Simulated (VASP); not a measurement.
# MgO (P6_3/mmc) in VASP: a series of runs

The runs below take MgO through single point, with PBE.

All numbers are computed with VASP 6.6.1; they aren't measurements. Logs are shortened: lines on timing, memory, paths and dates and some standing lists are left out, and cuts for length are marked.

## (1) The cell of the first run

Symmetry: P6_3/mmc, No. 194, hexagonal system. Conventional cell: a = 3.433 Å, b = 3.433 Å, c = 4.239 Å, α = 90.00°, β = 90.00°, γ = 120.00°. Within 2.6 Å of Mg (site symmetry -6m2) lie 5 O at 1.98 to 2.12 Å. Within 2.6 Å of O (site symmetry -6m2) lie 5 Mg at 1.98 to 2.12 Å.

## (2) Single point, PBE

Input file INCAR:

```
SYSTEM = MgO
PREC     = Accurate       ! precision mode
ENCUT    = 600            ! plane-wave cutoff, eV
EDIFF    = 1E-6           ! SCF threshold, eV
ISMEAR   = 0              ! smearing method
SIGMA    = 0.05           ! smearing width, eV
LREAL    = .False.        ! projectors in reciprocal space
LASPH    = .True.         ! aspherical terms in the spheres
NELM     = 120            ! most SCF steps
ALGO     = Normal         ! electronic algorithm
ISIF     = 2              ! what is computed and relaxed
LWAVE    = .False.        ! write WAVECAR
LCHARG   = .True.         ! write CHGCAR
GGA      = PE             ! functional
LELF     = .True.         ! ELF
LVHAR    = .True.       
NBANDS   = 16             ! bands
GGA_COMPAT= .False.
```

Input file KPOINTS:

```
Automatic mesh
0
Gamma
  9 9 6
  0 0 0
```

Input file POSCAR:

```
MgO
1.0
    3.4329000000      0.0000000000      0.0000000000
   -1.7164500000      2.9729786087      0.0000000000
    0.0000000000      0.0000000000      4.2386600512
Mg O
2 2
Direct
    0.6666666667      0.3333333333      0.7500000000
    0.3333333333      0.6666666667      0.2500000000
    0.6666666667      0.3333333333      0.2500000000
    0.3333333333      0.6666666667      0.7500000000
```

Potentials or basis: VASP PAW PBE potentials, release 64 (Mg, O).

On the command line:

```bash
> cat potpaw_PBE.64/Mg/POTCAR potpaw_PBE.64/O/POTCAR > POTCAR
> mpirun -np 1 vasp_std > vasp.out
```

OUTCAR:

```text
SYSTEM = MgO
   PREC = Accurate
   ENCUT = 600
   EDIFF = 1E-6
   ISMEAR = 0
   LREAL = .False.
   LASPH = .True.
   NELM = 120
   ISIF = 2
   GGA = PE

 ion  position               nearest neighbor table
   1  0.667  0.333  0.750-   4 1.98   4 1.98   4 1.98   3 2.12   3 2.12   2 2.90   2 2.90   2 2.90
                             2 2.90   2 2.90   2 2.90
   2  0.333  0.667  0.250-   3 1.98   3 1.98   3 1.98   4 2.12   4 2.12   1 2.90   1 2.90   1 2.90
                             1 2.90   1 2.90   1 2.90
   3  0.667  0.333  0.250-   2 1.98   2 1.98   2 1.98   1 2.12   1 2.12
   4  0.333  0.667  0.750-   1 1.98   1 1.98   1 1.98   2 2.12   2 2.12

  LATTYP: Found a hexagonal cell.
 ALAT       =     3.4329000000
 C/A-ratio  =     1.2347170180

  Lattice vectors:

 A1 = (   3.4329000000,   0.0000000000,   0.0000000000)
 A2 = (  -1.7164500000,   2.9729786087,   0.0000000000)
 A3 = (   0.0000000000,   0.0000000000,   4.2386600512)

Analysis of symmetry for initial positions (statically):
=====================================================================
 Subroutine PRICEL returns:
 Original cell was already a primitive cell.

 Routine SETGRP: Setting up the symmetry group for a
 hexagonal supercell.

 Subroutine GETGRP returns: Found 24 space group operations
 (whereof 12 operations were pure point group operations)
 out of a pool of 24 trial point group operations.

The static configuration has the point symmetry D_3d.
 The point group associated with its full space group is D_6h.

Analysis of symmetry for dynamics (positions and initial velocities):
=====================================================================
 Subroutine PRICEL returns:
 Original cell was already a primitive cell.

 Routine SETGRP: Setting up the symmetry group for a
 hexagonal supercell.

 Subroutine GETGRP returns: Found 24 space group operations
 (whereof 12 operations were pure point group operations)
 out of a pool of 24 trial point group operations.

The dynamic configuration has the point symmetry D_3d.
 The point group associated with its full space group is D_6h.

 Subroutine INISYM returns: Found 24 space group operations
 (whereof 12 operations are pure point group operations),
 and found     1 'primitive' translations

----------------------------------------------------------------------------------------

                                     Primitive cell

  volume of cell :      43.2595

  direct lattice vectors                    reciprocal lattice vectors
     3.432900000  0.000000000  0.000000000     0.291298902  0.168181499  0.000000000
    -1.716450000  2.972978609  0.000000000     0.000000000  0.336362999  0.000000000
     0.000000000  0.000000000  4.238660051     0.000000000  0.000000000  0.235923615

  length of vectors
     3.432900000  3.432900000  4.238660051     0.336362999  0.336362999  0.235923615

  position of ions in fractional coordinates (direct lattice)
     0.666666667  0.333333333  0.750000000
     0.333333333  0.666666667  0.250000000
     0.666666667  0.333333333  0.250000000
     0.333333333  0.666666667  0.750000000

  ion indices of the primitive-cell ions
   primitive index   ion index
                 1           1
                 2           2
                 3           3
                 4           4

----------------------------------------------------------------------------------------

 KPOINTS: Automatic mesh

Automatic generation of k-mesh.
 Grid dimensions read from file:
 generate k-points for:    9    9    6

 Generating k-lattice:

  Cartesian coordinates                     Fractional coordinates (reciprocal lattice)
     0.032366545  0.018686833  0.000000000     0.111111111 -0.000000000  0.000000000
     0.000000000  0.037373667  0.000000000     0.000000000  0.111111111  0.000000000
     0.000000000  0.000000000  0.039320602     0.000000000  0.000000000  0.166666667

  Length of vectors
     0.037373667  0.037373667  0.039320602

  Shift w.r.t. Gamma in fractional coordinates (k-lattice)
     0.000000000  0.000000000  0.000000000

 Subroutine IBZKPT returns following result:
 ===========================================

 Found     48 irreducible k-points:

 Following reciprocal coordinates:
            Coordinates               Weight
  0.000000  0.000000  0.000000      1.000000
  0.111111 -0.000000  0.000000      6.000000
  0.222222 -0.000000  0.000000      6.000000
  0.333333  0.000000  0.000000      6.000000
  0.444444 -0.000000  0.000000      6.000000
  0.111111  0.111111  0.000000      6.000000
[... 16 lines left out ...]
  0.333333  0.222222  0.166667     24.000000
  0.333333  0.333333  0.166667      4.000000
 [... further k-points ...]
   k-points           NKPTS =     48   k-points in BZ     NKDIM =     48   number of bands    NBANDS=     16
   number of dos      NEDOS =    301   number of ions     NIONS =      4
   total plane-waves  NPLWV =  28224
   dimension x,y,z NGX =    28 NGY =   28 NGZ =   36
   dimension x,y,z NGXF=    56 NGYF=   56 NGZF=   72
   ions per type =               2   2
   NGX,Y,Z   is equivalent  to a cutoff of  13.56, 13.56, 14.12 a.u.
   NGXF,Y,Z  is equivalent  to a cutoff of  27.12, 27.12, 28.24 a.u.
 SYSTEM =  MgO
   PREC   = accura    normal or accurate (medium, high low for compatibility)
   ISTART =      0    job   : 0-new  1-cont  2-samecut
   ICHARG =      2    charge: 1-file 2-atom 10-const
   ISPIN  =      1    spin polarized calculation?
   LNONCOLLINEAR =      F non collinear calculations
   LSORBIT =      F    spin-orbit coupling
   LASPH  =      T    aspherical Exc in radial PAW
   ENCUT  =  600.0 eV  44.10 Ry    6.64 a.u.   6.86  6.86  8.47*2*pi/ulx,y,z
   NELM   =    120;   NELMIN=  2; NELMDL= -5     # of ELM steps
   EDIFF  = 0.1E-05   stopping-criterion for ELM
   LREAL  =      F    real-space projection
   EDIFFG = 0.1E-04   stopping-criterion for IOM
   NSW    =      0    number of steps for IOM
   IBRION =     -1    ionic relax: 0-MD 1-quasi-New 2-CG
   NFREE  =      0    steps in history (QN), initial steepest desc. (CG)
   ISIF   =      2    stress and relaxation
   ISYM   =      2    0-nonsym 1-usesym 2-fastsym
   POTIM  = 0.5000    time-step for ionic-motion
   TEBEG  =    0.0;   TEEND  =   0.0 temperature during run
   PSTRESS=    0.0 pullay stress
   NELECT =      16.0000    total number of electrons
   NUPDOWN=      -1.0000    fix difference up-down
   EMIN   =  10.00;   EMAX   =-10.00  energy-range for DOS
   EFERMI =   0.00;   METHOD = LEGACY
   ISMEAR =     0;   SIGMA  =   0.05  broadening in eV -4-tet -1-fermi 0-gaus
   EFERMI_NEDOS =   21; number of points for ismear=-14 and -15
   IALGO  =     38    algorithm
   IMIX   =      4    mixing-type and parameters
     AMIX     =   0.40;   BMIX     =  1.00
     AMIX_MAG =   1.60;   BMIX_MAG =  1.00
  volume/ion in A,a.u.               =      10.81        72.98
  Fermi-wavevector in a.u.,A,eV,Ry     =   1.175135  2.220683 18.788851  1.380942
  Thomas-Fermi vector in A             =   2.311520
   LORBIT       =      0    0 simple, 1 ext, 2 COOP (PROOUT), +10 PAW based schemes
   GGA     = PE    functional components
   LHFCALC =     F    Hartree Fock is set to
   AEXX    =    0.0000 exact exchange contribution
   IVDW    =     0    specifies the selected vdW correction
   LEPSILON=     F    determine dielectric tensor
   LRPA    =     F    only Hartree local field effects (RPA)
 non-spin polarized calculation
 Gauss-broadening in eV      SIGMA  =   0.05
  energy-cutoff  :      600.00
  volume of cell :       43.26
 maximum number of plane-waves:      1473
 NGX is ok and might be reduce to    28

 number of electron      16.0000004 magnetization

 Free energy of the ion-electron system (eV)
  ---------------------------------------------------
  ext. energy  EPLUGINS =         0.00000000
  ---------------------------------------------------
  free energy    TOTEN  =       -23.62938775 eV

  energy without entropy =      -23.62938775  energy(sigma->0) =      -23.62938775

 E-fermi :   2.4259     XC(G=0): -10.1548

 val. band max:        2.1616584867   @ k =   0.0000   0.0000   0.0000
 cond. band min:       5.6543003394   @ k =   0.0000   0.0000   0.0000
 fundamental gap:      3.4926418528
 Fermi energy:         2.4258748899

 k-point     1 :       0.0000    0.0000    0.0000
  band No.  band energies     occupation
      1     -14.8827      2.00000
      2     -13.4921      2.00000
      3      -1.6375      2.00000
      4       0.4012      2.00000
      5       0.4012      2.00000
      6       1.2640      2.00000
[... 8 lines left out ...]
     15      17.9418      0.00000
     16      18.0601      0.00000

 k-point     2 :       0.1111   -0.0000    0.0000
  band No.  band energies     occupation
      1     -14.8187      2.00000
      2     -13.4983      2.00000
      3      -1.5358      2.00000
      4       0.1910      2.00000
      5       0.3055      2.00000
      6       0.9570      2.00000
[... 8 lines left out ...]
     15      17.3698      0.00000
     16      17.4782      0.00000

 k-point     3 :       0.2222   -0.0000    0.0000
  band No.  band energies     occupation
      1     -14.6424      2.00000
      2     -13.5261      2.00000
      3      -1.2441      2.00000
      4      -0.4176      2.00000
      5       0.1061      2.00000
      6       0.5114      2.00000
[... 8 lines left out ...]
     15      16.3845      0.00000
     16      16.8272      0.00000

 k-point     4 :       0.3333    0.0000    0.0000
  band No.  band energies     occupation
      1     -14.4024      2.00000
      2     -13.5939      2.00000
      3      -1.0819      2.00000
      4      -0.8103      2.00000
      5      -0.0795      2.00000
      6       0.2111      2.00000
[... 8 lines left out ...]
     15      16.5889      0.00000
     16      16.7482      0.00000

 k-point     5 :       0.4444   -0.0000    0.0000
  band No.  band energies     occupation
      1     -14.1910      2.00000
      2     -13.6910      2.00000
      3      -1.4763      2.00000
      4      -0.3760      2.00000
      5      -0.1865      2.00000
      6       0.0549      2.00000
[... 8 lines left out ...]
     15      16.8022      0.00000
     16      17.0900      0.00000

 k-point     6 :       0.1111    0.1111    0.0000
  band No.  band energies     occupation
      1     -14.6983      2.00000
      2     -13.5154      2.00000
      3      -1.3388      2.00000
      4      -0.1153      2.00000
      5      -0.0212      2.00000
      6       0.7215      2.00000
[... 8 lines left out ...]
     15      16.8134      0.00000
     16      16.8301      0.00000
[... 267 lines left out ...]
 k-point    21 :       0.4444    0.1111    0.1667
  band No.  band energies     occupation
      1     -14.0812      2.00000
      2     -13.7427      2.00000
      3      -1.6545      2.00000
      4      -0.5618      2.00000
      5      -0.4071      2.00000
      6       0.3129      2.00000
[... 8 lines left out ...]
     15      16.0900      0.00000
     16      17.4721      0.00000

 k-point    22 :       0.2222    0.2222    0.1667
  band No.  band energies     occupation
      1     -14.2232      2.00000
      2     -13.6736      2.00000
      3      -1.1822      2.00000
      4      -1.1191      2.00000
      5      -0.0268      2.00000
      6       0.2871      2.00000
[... 8 lines left out ...]
     15      16.4121      0.00000
     16      17.9368      0.00000

 k-point    23 :       0.3333    0.2222    0.1667
  band No.  band energies     occupation
      1     -14.0381      2.00000
      2     -13.7649      2.00000
      3      -1.4606      2.00000
      4      -0.8501      2.00000
      5      -0.4316      2.00000
      6       0.5490      2.00000
[... 8 lines left out ...]
     15      16.2301      0.00000
     16      18.0841      0.00000

 k-point    24 :       0.3333    0.3333    0.1667
  band No.  band energies     occupation
      1     -13.8852      2.00000
      2     -13.8852      2.00000
      3      -1.4219      2.00000
      4      -0.7253      2.00000
      5      -0.7253      2.00000
      6       0.8526      2.00000
[... 8 lines left out ...]
     15      16.1253      0.00000
     16      18.9669      0.00000

 [... further k-points ...]
[... 5 lines left out ...]
  --------------------------------------------------------------------------------------
  -------------------------------------------------------------------------------------
  Total        2.1344525      2.1344525      0.8454459      0.0000000     -0.0000000      0.0000000
  in kB       79.0524903     79.0524903     31.3122951      0.0000000     -0.0000000      0.0000000
  external PRESSURE =      63.1390919 kB  Pullay stress =       0.0000000 kB

 VOLUME and BASIS-vectors are now :
 -----------------------------------------------------------------------------
  energy-cutoff  :      600.00
  volume of cell :       43.26
      direct lattice vectors                 reciprocal lattice vectors
     3.432900000  0.000000000  0.000000000     0.291298902  0.168181499  0.000000000
    -1.716450000  2.972978609  0.000000000     0.000000000  0.336362999  0.000000000
     0.000000000  0.000000000  4.238660051     0.000000000  0.000000000  0.235923615

 POSITION                                       TOTAL-FORCE (eV/Angst)
 -----------------------------------------------------------------------------------
      1.71645      0.99099      3.17900        -0.000000      0.000000      0.000000
     -0.00000      1.98199      1.05967         0.000000      0.000000      0.000000
      1.71645      0.99099      1.05967        -0.000000      0.000000      0.000000
     -0.00000      1.98199      3.17900         0.000000     -0.000000      0.000000
 -----------------------------------------------------------------------------------
    total drift:                               -0.000000      0.000000     -0.000000

  FREE ENERGIE OF THE ION-ELECTRON SYSTEM (eV)
  ---------------------------------------------------
  free  energy   TOTEN  =       -23.6293877457 eV

  energy  without entropy=      -23.6293877457  energy(sigma->0) =      -23.62938775
```

It took 40 s on 1 thread of Intel Xeon 8259CL, shared host; peak memory 0.19 GiB.

Results:

```
Free energy            : -23.6294 eV
Pressure               : 6.3 GPa
Band gap on the k mesh : 3.49 eV
```

Stress tensor (GPa, compression positive):
```
7.91 0.00 0.00
0.00 7.91 0.00
0.00 0.00 3.13
```

Levels at points of the mesh, in eV from the valence-band top:
```csv
k point,band 5,band 6,band 7,band 8,band 9,band 10,band 11,band 12
"(0.00, 0.00, 0.00)",-1.76,-0.90,-0.90,0.00,3.49,9.50,12.09,12.83
"(0.00, 0.00, 0.50)",-1.35,-1.35,-1.35,-1.35,6.51,6.51,13.19,13.19
```

Caveat: the cell stands under pressure.

(Continued in part 2 of 2.)
